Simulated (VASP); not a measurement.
Here is a VASP 6.6.1 calculation.

File INCAR:

```
SYSTEM = ZrC2
ALGO = Normal
EDIFF = 1E-6
ENCUT = 600
GGA = PE
GGA_COMPAT = .False.
ISIF = 2
ISMEAR = 0
LASPH = .True.
LCHARG = .False.
LREAL = .False.
LWAVE = .False.
NBANDS = 17
NELM = 120
PREC = Accurate
SIGMA = 0.1
```

KPOINTS

```
k-points
0
Gamma
  9 9 9
  0 0 0
```

Contents of POSCAR:

```
ZrC2
1.0
    1.3928344674      0.8041533547      4.3051273529
   -1.3928344674      0.8041533547      4.3051273529
    0.0000000000     -1.6083067094      4.3051273529
Zr C
1 2
Direct
    0.0000000000      0.0000000000      0.0000000000
    0.1853253896      0.1853253896      0.1853253896
    0.8146746104      0.8146746104      0.8146746104
```

Potentials or basis: VASP PAW PBE potentials, release 64 (Zr_sv, C).

Command:

```sh
$ cat potpaw_PBE.64/Zr_sv/POTCAR potpaw_PBE.64/C/POTCAR > POTCAR
$ mpirun -np 1 vasp_std > vasp.out
```

Q: What does it give for the pressure?

A: 0.3 GPa.

Q: What does it give for the band gap on the k mesh?

A: Zero (bands 10 and 11 overlap by 1.11 eV).

Q: What does it give for the largest force?

A: 0.024 eV/Å.

Forces on the atoms (eV/Å):
```
Zr   0.000  0.000  0.000
C    0.000  0.000  0.024
C    0.000  0.000 -0.024
```

Run time: the PBE single point behind this (3 atoms in its input) took 86 s on one MPI rank of Intel Xeon (Emerald Rapids). The host was shared with other jobs, which can slow a run.
